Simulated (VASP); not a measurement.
# Te in VASP: single point with PBE+D3(BJ)

Aim: the single point of Te with PBE+D3(BJ).

Program: VASP 6.6.1. These are calculated values, not measurements. Logs are shortened: lines on timing, memory, paths and dates and some standing lists are left out, and cuts for length are marked.

**1. The cell of the first run**

The cell holds a slab with vacuum, 2 atoms: a = 4.053 Å, b = 4.053 Å, c = 17.372 Å, α = 90.00°, β = 90.00°, γ = 120.00°.

**2. Single point, PBE+D3(BJ) (atoms taken out)**

The input, INCAR:

```
SYSTEM = Te
ALGO = Normal ; DIPOL = 0.5 0.5 0.500
EDIFF = 1E-6 ; ENCUT = 400
GGA = PE ; GGA_COMPAT = .FALSE.
IDIPOL = 3 ; ISIF = 2
ISMEAR = 0 ; IVDW = 12
LASPH = .TRUE. ; LCHARG = .FALSE.
LDIPOL = .TRUE. ; LREAL = .FALSE.
LWAVE = .FALSE. ; NBANDS = 13
NELM = 120 ; NELMDL = -8
PREC = Accurate ; SIGMA = 0.1
```

The input, KPOINTS:

```
k-points
0
G
  9 9 1
  0 0 0
```

The input, POSCAR:

```
Te
1.0
    4.0533413749      0.0000000000      0.0000000000
   -2.0266706875      3.5102966009      0.0000000000
    0.0000000000      0.0000000000     17.3717666433
Te
2
Direct
    0.3333333333      0.6666666667      0.4317350189
    0.6666666667      0.3333333333      0.5682649811
```

Potentials or basis: VASP PAW PBE potentials, release 64 (Te).

Run with:

```
> cat potpaw_PBE.64/Te/POTCAR > POTCAR
> mpirun -np 1 vasp_std > vasp.out
```

OUTCAR:

```text
SYSTEM = Te
   EDIFF = 1E-6
   ENCUT = 400
   GGA = PE
   ISIF = 2
   ISMEAR = 0
   IVDW = 12
   LASPH = .TRUE.
   LREAL = .FALSE.
   NELM = 120
   NELMDL = -8
   PREC = Accurate
 IVDW          = 12

 ion  position               nearest neighbor table
   1  0.333  0.667  0.432-   2 3.33   2 3.33   2 3.33
   2  0.667  0.333  0.568-   1 3.33   1 3.33   1 3.33

  LATTYP: Found a hexagonal cell.
 ALAT       =     4.0533413749
 C/A-ratio  =     4.2857891889

  Lattice vectors:

 A1 = (   4.0533413749,   0.0000000000,   0.0000000000)
 A2 = (  -2.0266706875,   3.5102966009,   0.0000000000)
 A3 = (   0.0000000000,   0.0000000000,  17.3717666433)

Analysis of symmetry for initial positions (statically):
=====================================================================
 Subroutine PRICEL returns:
 Original cell was already a primitive cell.

 Routine SETGRP: Setting up the symmetry group for a
 hexagonal supercell.

 Subroutine GETGRP returns: Found 12 space group operations
 (whereof 12 operations were pure point group operations)
 out of a pool of 24 trial point group operations.

The static configuration has the point symmetry D_3d.

Analysis of symmetry for dynamics (positions and initial velocities):
=====================================================================
 Subroutine PRICEL returns:
 Original cell was already a primitive cell.

 Routine SETGRP: Setting up the symmetry group for a
 hexagonal supercell.

 Subroutine GETGRP returns: Found 12 space group operations
 (whereof 12 operations were pure point group operations)
 out of a pool of 24 trial point group operations.

The dynamic configuration has the point symmetry D_3d.

 Subroutine INISYM returns: Found 12 space group operations
 (whereof 12 operations are pure point group operations),
 and found     1 'primitive' translations

----------------------------------------------------------------------------------------

                                     Primitive cell

  volume of cell :     247.1730

  direct lattice vectors                    reciprocal lattice vectors
     4.053341375  0.000000000  0.000000000     0.246710037  0.142438106  0.000000000
    -2.026670687  3.510296601  0.000000000     0.000000000  0.284876212  0.000000000
     0.000000000  0.000000000 17.371766643     0.000000000  0.000000000  0.057564669

  length of vectors
     4.053341375  4.053341375 17.371766643     0.284876212  0.284876212  0.057564669

  position of ions in fractional coordinates (direct lattice)
     0.333333333  0.666666667  0.431735019
     0.666666667  0.333333333  0.568264981

  ion indices of the primitive-cell ions
   primitive index   ion index
                 1           1
                 2           2

----------------------------------------------------------------------------------------

 KPOINTS: k-points

Automatic generation of k-mesh.
 Grid dimensions read from file:
 generate k-points for:    9    9    1

 Generating k-lattice:

  Cartesian coordinates                     Fractional coordinates (reciprocal lattice)
     0.027412226  0.015826456  0.000000000     0.111111111 -0.000000000  0.000000000
     0.000000000  0.031652912  0.000000000     0.000000000  0.111111111  0.000000000
     0.000000000  0.000000000  0.057564669     0.000000000  0.000000000  1.000000000

  Length of vectors
     0.031652912  0.031652912  0.057564669

  Shift w.r.t. Gamma in fractional coordinates (k-lattice)
     0.000000000  0.000000000  0.000000000

 Subroutine IBZKPT returns following result:
 ===========================================

 Found     12 irreducible k-points:

 Following reciprocal coordinates:
            Coordinates               Weight
  0.000000  0.000000  0.000000      1.000000
  0.111111  0.000000  0.000000      6.000000
  0.222222  0.000000  0.000000      6.000000
  0.333333  0.000000  0.000000      6.000000
  0.444444  0.000000  0.000000      6.000000
  0.111111  0.111111  0.000000      6.000000
  0.222222  0.111111  0.000000     12.000000
  0.333333  0.111111  0.000000     12.000000
  0.444444  0.111111  0.000000      6.000000
  0.222222  0.222222  0.000000      6.000000
  0.333333  0.222222  0.000000     12.000000
  0.333333  0.333333  0.000000      2.000000
   k-points           NKPTS =     12   k-points in BZ     NKDIM =     12   number of bands    NBANDS=     13
   number of dos      NEDOS =    301   number of ions     NIONS =      2
   total plane-waves  NPLWV =  94080
   dimension x,y,z NGX =    28 NGY =   28 NGZ =  120
   dimension x,y,z NGXF=    56 NGYF=   56 NGZF=  240
   ions per type =               2
   NGX,Y,Z   is equivalent  to a cutoff of  11.48, 11.48, 11.48 a.u.
   NGXF,Y,Z  is equivalent  to a cutoff of  22.97, 22.97, 22.97 a.u.
 SYSTEM =  Te
   PREC   = accura    normal or accurate (medium, high low for compatibility)
   ISTART =      0    job   : 0-new  1-cont  2-samecut
   ICHARG =      2    charge: 1-file 2-atom 10-const
   ISPIN  =      1    spin polarized calculation?
   LNONCOLLINEAR =      F non collinear calculations
   LSORBIT =      F    spin-orbit coupling
   LASPH  =      T    aspherical Exc in radial PAW
   ENCUT  =  400.0 eV  29.40 Ry    5.42 a.u.   6.61  6.61 28.33*2*pi/ulx,y,z
   NELM   =    120;   NELMIN=  2; NELMDL= -8     # of ELM steps
   EDIFF  = 0.1E-05   stopping-criterion for ELM
   LREAL  =      F    real-space projection
   EDIFFG = 0.1E-04   stopping-criterion for IOM
   NSW    =      0    number of steps for IOM
   IBRION =     -1    ionic relax: 0-MD 1-quasi-New 2-CG
   NFREE  =      0    steps in history (QN), initial steepest desc. (CG)
   ISIF   =      2    stress and relaxation
   ISYM   =      2    0-nonsym 1-usesym 2-fastsym
   POTIM  = 0.5000    time-step for ionic-motion
   TEBEG  =    0.0;   TEEND  =   0.0 temperature during run
   PSTRESS=    0.0 pullay stress
   NELECT =      12.0000    total number of electrons
   NUPDOWN=      -1.0000    fix difference up-down
   EMIN   =  10.00;   EMAX   =-10.00  energy-range for DOS
   EFERMI =   0.00;   METHOD = LEGACY
   ISMEAR =     0;   SIGMA  =   0.10  broadening in eV -4-tet -1-fermi 0-gaus
   EFERMI_NEDOS =   21; number of points for ismear=-14 and -15
   IALGO  =     38    algorithm
   IMIX   =      4    mixing-type and parameters
     AMIX     =   0.40;   BMIX     =  1.00
     AMIX_MAG =   1.60;   BMIX_MAG =  1.00
  volume/ion in A,a.u.               =     123.59       834.00
  Fermi-wavevector in a.u.,A,eV,Ry     =   0.597221  1.128584  4.852826  0.356673
  Thomas-Fermi vector in A             =   1.647864
   LORBIT       =      0    0 simple, 1 ext, 2 COOP (PROOUT), +10 PAW based schemes
   GGA     = PE    functional components
   LHFCALC =     F    Hartree Fock is set to
   AEXX    =    0.0000 exact exchange contribution
   IVDW    =    12    specifies the selected vdW correction
   LEPSILON=     F    determine dielectric tensor
   LRPA    =     F    only Hartree local field effects (RPA)
 non-spin polarized calculation
 Gauss-broadening in eV      SIGMA  =   0.10
  energy-cutoff  :      400.00
  volume of cell :      247.17
 maximum number of plane-waves:      4545
 NGX is ok and might be reduce to    28

 number of electron      12.0000000 magnetization

 dipolmoment           0.000000      0.000000     -0.000000 electrons x Angstroem

 Free energy of the ion-electron system (eV)
  ---------------------------------------------------
  ext. energy  EPLUGINS =         0.00000000
  ---------------------------------------------------
  free energy    TOTEN  =        -4.80860160 eV

  energy without entropy =       -4.79809323  energy(sigma->0) =       -4.80334742

 E-fermi :  -1.7908     XC(G=0):  -3.3826

 val. band max:       -1.7963681676   @ k =   0.3333   0.2222   0.0000
 cond. band min:      -1.6924164755   @ k =   0.1111   0.1111   0.0000
 fundamental gap:      0.1039516921
 Fermi energy:        -1.7908427561

 k-point     1 :       0.0000    0.0000    0.0000
  band No.  band energies     occupation
      1     -13.8184      2.00000
      2     -11.8813      2.00000
      3      -4.7296      2.00000
      4      -2.0987      1.99999
      5      -2.0987      1.99999
      6      -1.6504      0.04696
      7      -0.8967      0.00000
      8      -0.8967      0.00000
      9       2.2073      0.00000
     10       2.5183      0.00000
     11       3.4107      0.00000
     12       3.8503      0.00000
     13       4.7796      0.00000

 k-point     2 :       0.1111    0.0000    0.0000
  band No.  band energies     occupation
      1     -13.7212      2.00000
      2     -11.8478      2.00000
      3      -4.6614      2.00000
      4      -2.9956      2.00000
      5      -2.2989      2.00000
      6      -1.4353      0.00000
      7      -1.1078      0.00000
      8      -0.8851      0.00000
      9       2.3910      0.00000
     10       2.6500      0.00000
     11       3.6165      0.00000
     12       4.1652      0.00000
     13       4.9608      0.00000

 k-point     3 :       0.2222    0.0000    0.0000
  band No.  band energies     occupation
      1     -13.4445      2.00000
      2     -11.7793      2.00000
      3      -4.5354      2.00000
      4      -4.1611      2.00000
      5      -2.6984      2.00000
      6      -2.2431      2.00000
      7      -0.9659      0.00000
      8      -0.9464      0.00000
      9       2.8028      0.00000
     10       2.8697      0.00000
     11       3.7901      0.00000
     12       4.1734      0.00000
     13       4.8763      0.00000
[... 113 lines left out ...]
 k-point    11 :       0.3333    0.2222    0.0000
  band No.  band energies     occupation
      1     -12.4544      2.00000
      2     -11.9331      2.00000
      3      -5.2671      2.00000
      4      -4.8396      2.00000
      5      -4.3892      2.00000
      6      -2.5282      2.00000
      7      -1.7964      1.06228
      8      -1.2842      0.00000
      9       3.9159      0.00000
     10       4.4406      0.00000
     11       4.7557      0.00000
     12       5.2443      0.00000
     13       5.5951      0.00000

 k-point    12 :       0.3333    0.3333    0.0000
  band No.  band energies     occupation
      1     -12.1529      2.00000
      2     -12.1529      2.00000
      3      -5.0884      2.00000
      4      -4.8252      2.00000
      5      -4.8252      2.00000
      6      -2.8019      2.00000
      7      -1.5256      0.00018
      8      -1.5256      0.00018
      9       3.9648      0.00000
     10       5.0825      0.00000
     11       5.0825      0.00000
     12       5.6662      0.00000
     13       5.9877      0.00000

------------------------ aborting loop because EDIFF is reached ----------------------------------------

 vacuum level on the upper side and lower side of the slab       (xc-potential included)        -0.122        -0.122

 Edisp (eV)   -0.47126

 E8    (eV) :    -0.2310

  FORCE on cell =-STRESS in cart. coord.  units (eV):
  Direction    XX          YY          ZZ          XY          YZ          ZX
  --------------------------------------------------------------------------------------
  -------------------------------------------------------------------------------------
  Total      -3.67078    -3.67078    -3.75228     0.00000     0.00000     0.00000
  in kB     -23.79406   -23.79406   -24.32234     0.00000     0.00000     0.00000
  external pressure =      -23.97 kB  Pullay stress =        0.00 kB

 VOLUME and BASIS-vectors are now :
 -----------------------------------------------------------------------------
  energy-cutoff  :      400.00
  volume of cell :      247.17
      direct lattice vectors                 reciprocal lattice vectors
     4.053341375  0.000000000  0.000000000     0.246710037  0.142438106  0.000000000
    -2.026670687  3.510296601  0.000000000     0.000000000  0.284876212  0.000000000
     0.000000000  0.000000000 17.371766643     0.000000000  0.000000000  0.057564669

 POSITION                                       TOTAL-FORCE (eV/Angst)
 -----------------------------------------------------------------------------------
     -0.00000      2.34020      7.50000        -0.000000      0.000000      1.577060
      2.02667      1.17010      9.87177         0.000000     -0.000000     -1.577060
 -----------------------------------------------------------------------------------
    total drift:                                0.000000     -0.000000     -0.000000

  FREE ENERGIE OF THE ION-ELECTRON SYSTEM (eV)
  ---------------------------------------------------
  free  energy   TOTEN  =        -5.2798632999 eV

  energy  without entropy=       -5.2693549313  energy(sigma->0) =       -5.27460912

 vacuum level on the upper side and lower side of the slab         2.717         2.717
```

Run time: 26 s. Hardware: 1 thread of Intel Xeon 6975P-C (Granite Rapids), shared host; peak memory 0.27 GiB.

Results:

```
Free energy                : -5.2799 eV
Largest force              : 1.577 eV/Å
Band gap on the k mesh     : zero (bands 6 and 7 overlap by 0.62 eV)
Dispersion energy per atom : -0.236 eV
```

Forces in eV/Å, atoms in the order of the input:
```
Te   0.000  0.000  1.577
Te   0.000  0.000 -1.577
```

Caveat: the cell differs from its parent crystal (atoms taken out); spin-orbit coupling is left out, which moves the levels of the heavy elements.

The gap in the log of VASP goes by the Fermi energy; the results here count the filled bands.